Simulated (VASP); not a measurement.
# Ge (P-3m1) in VASP: single point with LDA

Aim: the single point of Ge with LDA.

All numbers are computed with VASP 6.6.1; they aren't measurements. Logs are shortened: lines on timing, memory, paths and dates and some standing lists are left out, and cuts for length are marked.

## Step 1: The cell of the first run

Symmetry: P-3m1, No. 164, trigonal system. Conventional cell: a = 4.297 Å, b = 4.297 Å, c = 7.013 Å, α = 90.00°, β = 90.00°, γ = 120.00°. Ge (site symmetry 3m) has 12 Ge at 4.05 to 4.55 Å within 5.3 Å.

## Step 2: Single point, LDA

INCAR

```
SYSTEM = Ge
PREC     = Accurate       ! precision mode
ENCUT    = 500            ! plane-wave cutoff, eV
EDIFF    = 1E-6           ! SCF threshold, eV
ISMEAR   = 1              ! smearing method
SIGMA    = 0.15           ! smearing width, eV
LREAL    = .False.        ! projectors in reciprocal space
LASPH    = .True.         ! aspherical terms in the spheres
NELM     = 120            ! most SCF steps
ALGO     = Normal         ! electronic algorithm
ISIF     = 2              ! what is computed and relaxed
LWAVE    = .False.        ! write WAVECAR
LCHARG   = .False.        ! write CHGCAR
GGA      = CA             ! functional
NBANDS   = 21             ! bands
GGA_COMPAT= .False.
```

KPOINTS

```
Automatic mesh
0
Gamma
  6 6 4
  0 0 0
```

POSCAR

```
Ge
1.0
    4.2970000000      0.0000000000      0.0000000000
   -2.1485000000      3.7213110000      0.0000000000
    0.0000000000      0.0000000000      7.0130000000
Ge
2
Direct
    0.3333333333      0.6666666667      0.2719200000
    0.6666666667      0.3333333333      0.7280800000
```

Potentials or basis: VASP PAW LDA potentials, release 64 (Ge_d).

On the command line:

```console
$ cat potpaw_LDA.64/Ge_d/POTCAR > POTCAR
$ mpirun -np 1 vasp_std > vasp.out
```

OUTCAR:

```text
SYSTEM = Ge
   PREC = Accurate
   ENCUT = 500
   EDIFF = 1E-6
   ISMEAR = 1
   LREAL = .False.
   LASPH = .True.
   NELM = 120
   ISIF = 2
   GGA = CA

 ion  position               nearest neighbor table
   1  0.333  0.667  0.272-
   2  0.667  0.333  0.728-

  LATTYP: Found a hexagonal cell.
 ALAT       =     4.2970000000
 C/A-ratio  =     1.6320688853

  Lattice vectors:

 A1 = (   4.2970000000,   0.0000000000,   0.0000000000)
 A2 = (  -2.1485000000,   3.7213110000,   0.0000000000)
 A3 = (   0.0000000000,   0.0000000000,   7.0130000000)

Analysis of symmetry for initial positions (statically):
=====================================================================
 Subroutine PRICEL returns:
 Original cell was already a primitive cell.

 Routine SETGRP: Setting up the symmetry group for a
 hexagonal supercell.

 Subroutine GETGRP returns: Found 12 space group operations
 (whereof 12 operations were pure point group operations)
 out of a pool of 24 trial point group operations.

The static configuration has the point symmetry D_3d.

Analysis of symmetry for dynamics (positions and initial velocities):
=====================================================================
 Subroutine PRICEL returns:
 Original cell was already a primitive cell.

 Routine SETGRP: Setting up the symmetry group for a
 hexagonal supercell.

 Subroutine GETGRP returns: Found 12 space group operations
 (whereof 12 operations were pure point group operations)
 out of a pool of 24 trial point group operations.

The dynamic configuration has the point symmetry D_3d.

 Subroutine INISYM returns: Found 12 space group operations
 (whereof 12 operations are pure point group operations),
 and found     1 'primitive' translations

----------------------------------------------------------------------------------------

                                     Primitive cell

  volume of cell :     112.1412

  direct lattice vectors                    reciprocal lattice vectors
     4.297000000  0.000000000  0.000000000     0.232720503  0.134361251  0.000000000
    -2.148500000  3.721311000  0.000000000     0.000000000  0.268722501  0.000000000
     0.000000000  0.000000000  7.013000000     0.000000000  0.000000000  0.142592329

  length of vectors
     4.297000000  4.296999861  7.013000000     0.268722493  0.268722501  0.142592329

  position of ions in fractional coordinates (direct lattice)
     0.333333333  0.666666667  0.271920000
     0.666666667  0.333333333  0.728080000

  ion indices of the primitive-cell ions
   primitive index   ion index
                 1           1
                 2           2

----------------------------------------------------------------------------------------

 KPOINTS: Automatic mesh

Automatic generation of k-mesh.
 Grid dimensions read from file:
 generate k-points for:    6    6    4

 Generating k-lattice:

  Cartesian coordinates                     Fractional coordinates (reciprocal lattice)
     0.038786750  0.022393542  0.000000000     0.166666667  0.000000000  0.000000000
     0.000000000  0.044787084  0.000000000     0.000000000  0.166666667  0.000000000
     0.000000000  0.000000000  0.035648082     0.000000000  0.000000000  0.250000000

  Length of vectors
     0.044787082  0.044787084  0.035648082

  Shift w.r.t. Gamma in fractional coordinates (k-lattice)
     0.000000000  0.000000000  0.000000000

 Subroutine IBZKPT returns following result:
 ===========================================

 Found     24 irreducible k-points:

 Following reciprocal coordinates:
            Coordinates               Weight
  0.000000  0.000000  0.000000      1.000000
  0.166667  0.000000  0.000000      6.000000
  0.333333  0.000000  0.000000      6.000000
  0.500000  0.000000  0.000000      3.000000
  0.166667  0.166667  0.000000      6.000000
  0.333333  0.166667  0.000000     12.000000
[... 16 lines left out ...]
  0.333333  0.166667  0.500000     12.000000
  0.333333  0.333333  0.500000      2.000000
   k-points           NKPTS =     24   k-points in BZ     NKDIM =     24   number of bands    NBANDS=     21
   number of dos      NEDOS =    301   number of ions     NIONS =      2
   total plane-waves  NPLWV =  55296
   dimension x,y,z NGX =    32 NGY =   32 NGZ =   54
   dimension x,y,z NGXF=    64 NGYF=   64 NGZF=  108
   ions per type =               2
   NGX,Y,Z   is equivalent  to a cutoff of  12.38, 12.38, 12.80 a.u.
   NGXF,Y,Z  is equivalent  to a cutoff of  24.76, 24.76, 25.60 a.u.
 SYSTEM =  Ge
   PREC   = accura    normal or accurate (medium, high low for compatibility)
   ISTART =      0    job   : 0-new  1-cont  2-samecut
   ICHARG =      2    charge: 1-file 2-atom 10-const
   ISPIN  =      1    spin polarized calculation?
   LNONCOLLINEAR =      F non collinear calculations
   LSORBIT =      F    spin-orbit coupling
   LASPH  =      T    aspherical Exc in radial PAW
   ENCUT  =  500.0 eV  36.75 Ry    6.06 a.u.   7.83  7.83 12.79*2*pi/ulx,y,z
   NELM   =    120;   NELMIN=  2; NELMDL= -5     # of ELM steps
   EDIFF  = 0.1E-05   stopping-criterion for ELM
   LREAL  =      F    real-space projection
   EDIFFG = 0.1E-04   stopping-criterion for IOM
   NSW    =      0    number of steps for IOM
   IBRION =     -1    ionic relax: 0-MD 1-quasi-New 2-CG
   NFREE  =      0    steps in history (QN), initial steepest desc. (CG)
   ISIF   =      2    stress and relaxation
   ISYM   =      2    0-nonsym 1-usesym 2-fastsym
   POTIM  = 0.5000    time-step for ionic-motion
   TEBEG  =    0.0;   TEEND  =   0.0 temperature during run
   PSTRESS=    0.0 pullay stress
   NELECT =      28.0000    total number of electrons
   NUPDOWN=      -1.0000    fix difference up-down
   EMIN   =  10.00;   EMAX   =-10.00  energy-range for DOS
   EFERMI =   0.00;   METHOD = LEGACY
   ISMEAR =     1;   SIGMA  =   0.15  broadening in eV -4-tet -1-fermi 0-gaus
   EFERMI_NEDOS =   21; number of points for ismear=-14 and -15
   IALGO  =     38    algorithm
   IMIX   =      4    mixing-type and parameters
     AMIX     =   0.40;   BMIX     =  1.00
     AMIX_MAG =   1.60;   BMIX_MAG =  1.00
  volume/ion in A,a.u.               =      56.07       378.38
  Fermi-wavevector in a.u.,A,eV,Ry     =   1.030874  1.948070 14.458941  1.062702
  Thomas-Fermi vector in A             =   2.164994
   LORBIT       =      0    0 simple, 1 ext, 2 COOP (PROOUT), +10 PAW based schemes
   GGA     = CA    functional components
   LHFCALC =     F    Hartree Fock is set to
   AEXX    =    0.0000 exact exchange contribution
   IVDW    =     0    specifies the selected vdW correction
   LEPSILON=     F    determine dielectric tensor
   LRPA    =     F    only Hartree local field effects (RPA)
 non-spin polarized calculation
 Methfessel and Paxton  Order N= 1 SIGMA  =   0.15
  energy-cutoff  :      500.00
  volume of cell :      112.14
 maximum number of plane-waves:      2864
 NGX is ok and might be reduce to    32

 number of electron      27.9999981 magnetization

 Free energy of the ion-electron system (eV)
  ---------------------------------------------------
  ext. energy  EPLUGINS =         0.00000000
  ---------------------------------------------------
  free energy    TOTEN  =        -4.94531509 eV

  energy without entropy =       -4.93966388  energy(sigma->0) =       -4.94343135

 E-fermi :  -0.7015     XC(G=0):  -7.0461

 val. band max:       -0.7056010594   @ k =   0.3333   0.0000   0.0000
 cond. band min:      -0.6237152586   @ k =   0.3333   0.1667   0.2500
 fundamental gap:      0.0818858008
 Fermi energy:        -0.7014855674

 k-point     1 :       0.0000    0.0000    0.0000
  band No.  band energies     occupation
      1     -26.1328      2.00000
      2     -26.1328      2.00000
      3     -26.1328      2.00000
      4     -26.1328      2.00000
      5     -26.1276      2.00000
      6     -26.1276      2.00000
[... 13 lines left out ...]
     20       4.9326      0.00000
     21       7.7638      0.00000

 k-point     2 :       0.1667    0.0000    0.0000
  band No.  band energies     occupation
      1     -26.1329      2.00000
      2     -26.1327      2.00000
      3     -26.1324      2.00000
      4     -26.1323      2.00000
      5     -26.1277      2.00000
      6     -26.1277      2.00000
[... 13 lines left out ...]
     20       5.6746      0.00000
     21       6.8980      0.00000

 k-point     3 :       0.3333    0.0000    0.0000
  band No.  band energies     occupation
      1     -26.1330      2.00000
      2     -26.1326      2.00000
      3     -26.1316      2.00000
      4     -26.1315      2.00000
      5     -26.1279      2.00000
      6     -26.1279      2.00000
[... 13 lines left out ...]
     20       5.5928      0.00000
     21       6.0081      0.00000

 k-point     4 :       0.5000    0.0000    0.0000
  band No.  band energies     occupation
      1     -26.1331      2.00000
      2     -26.1326      2.00000
      3     -26.1313      2.00000
      4     -26.1310      2.00000
      5     -26.1280      2.00000
      6     -26.1280      2.00000
[... 13 lines left out ...]
     20       5.3749      0.00000
     21       5.6070      0.00000

 k-point     5 :       0.1667    0.1667    0.0000
  band No.  band energies     occupation
      1     -26.1327      2.00000
      2     -26.1326      2.00000
      3     -26.1319      2.00000
      4     -26.1319      2.00000
      5     -26.1280      2.00000
      6     -26.1277      2.00000
[... 13 lines left out ...]
     20       6.2722      0.00000
     21       6.4839      0.00000

 k-point     6 :       0.3333    0.1667    0.0000
  band No.  band energies     occupation
      1     -26.1327      2.00000
      2     -26.1324      2.00000
      3     -26.1315      2.00000
      4     -26.1313      2.00000
      5     -26.1283      2.00000
      6     -26.1277      2.00000
[... 13 lines left out ...]
     20       5.8078      0.00000
     21       6.6029      0.00000

 k-point     7 :       0.3333    0.3333    0.0000
  band No.  band energies     occupation
      1     -26.1320      2.00000
      2     -26.1319      2.00000
      3     -26.1319      2.00000
      4     -26.1316      2.00000
      5     -26.1285      2.00000
      6     -26.1273      2.00000
[... 13 lines left out ...]
     20       7.4898      0.00000
     21       7.5003      0.00000
[... 291 lines left out ...]
      1     -26.1329      2.00000
      2     -26.1327      2.00000
      3     -26.1316      2.00000
      4     -26.1315      2.00000
      5     -26.1278      2.00000
      6     -26.1276      2.00000
[... 13 lines left out ...]
     20       5.0584      0.00000
     21       6.4625      0.00000

 k-point    21 :       0.5000    0.0000    0.5000
  band No.  band energies     occupation
      1     -26.1330      2.00000
      2     -26.1326      2.00000
      3     -26.1312      2.00000
      4     -26.1311      2.00000
      5     -26.1280      2.00000
      6     -26.1277      2.00000
[... 13 lines left out ...]
     20       4.7459      0.00000
     21       5.9242      0.00000

 k-point    22 :       0.1667    0.1667    0.5000
  band No.  band energies     occupation
      1     -26.1327      2.00000
      2     -26.1326      2.00000
      3     -26.1319      2.00000
      4     -26.1319      2.00000
      5     -26.1277      2.00000
      6     -26.1276      2.00000
[... 13 lines left out ...]
     20       5.9265      0.00000
     21       7.1125      0.00000

 k-point    23 :       0.3333    0.1667    0.5000
  band No.  band energies     occupation
      1     -26.1326      2.00000
      2     -26.1324      2.00000
      3     -26.1315      2.00000
      4     -26.1313      2.00000
      5     -26.1279      2.00000
      6     -26.1277      2.00000
[... 13 lines left out ...]
     20       5.4402      0.00000
     21       6.6575      0.00000

 k-point    24 :       0.3333    0.3333    0.5000
  band No.  band energies     occupation
      1     -26.1320      2.00000
      2     -26.1318      2.00000
      3     -26.1318      2.00000
      4     -26.1317      2.00000
      5     -26.1280      2.00000
      6     -26.1275      2.00000
[... 13 lines left out ...]
     20       5.7999      0.00000
     21       6.2665      0.00000

------------------------ aborting loop because EDIFF is reached ----------------------------------------

  FORCE on cell =-STRESS in cart. coord.  units (eV):
  Direction    XX          YY          ZZ          XY          YZ          ZX
  --------------------------------------------------------------------------------------
  -------------------------------------------------------------------------------------
  Total       -5.2909123     -5.2909119     -5.1098672      0.0000000     -0.0000000      0.0000000
  in kB      -75.5920268    -75.5920203    -73.0054083      0.0000000     -0.0000000      0.0000000
  external PRESSURE =     -74.7298184 kB  Pullay stress =       0.0000000 kB

 VOLUME and BASIS-vectors are now :
 -----------------------------------------------------------------------------
  energy-cutoff  :      500.00
  volume of cell :      112.14
      direct lattice vectors                 reciprocal lattice vectors
     4.297000000  0.000000000  0.000000000     0.232720503  0.134361251  0.000000000
    -2.148500000  3.721311000  0.000000000     0.000000000  0.268722501  0.000000000
     0.000000000  0.000000000  7.013000000     0.000000000  0.000000000  0.142592329

 POSITION                                       TOTAL-FORCE (eV/Angst)
 -----------------------------------------------------------------------------------
     -0.00000      2.48087      1.90697         0.000000      0.000000      0.627271
      2.14850      1.24044      5.10603         0.000000     -0.000000     -0.627271
 -----------------------------------------------------------------------------------
    total drift:                                0.000000      0.000000     -0.000000

  FREE ENERGIE OF THE ION-ELECTRON SYSTEM (eV)
  ---------------------------------------------------
  free  energy   TOTEN  =        -4.9453150915 eV

  energy  without entropy=       -4.9396638764  energy(sigma->0) =       -4.94343135
```

It took 24 s on 1 thread of Intel Xeon 8481C, shared host; peak memory 0.2 GiB.

Results:

| Item | Value |
| --- | --- |
| Free energy | -4.9453 eV |
| Pressure | -7.5 GPa |
| Largest force | 0.627 eV/Å |
| Band gap on the k mesh | zero (bands 14 and 15 overlap by 2.39 eV) |

Forces on the atoms (eV/Å):
```
Ge   0.000  0.000  0.627
Ge   0.000  0.000 -0.627
```

Caveat: the cell stands under tension.

The gap in the log of VASP goes by the Fermi energy; the results here count the filled bands.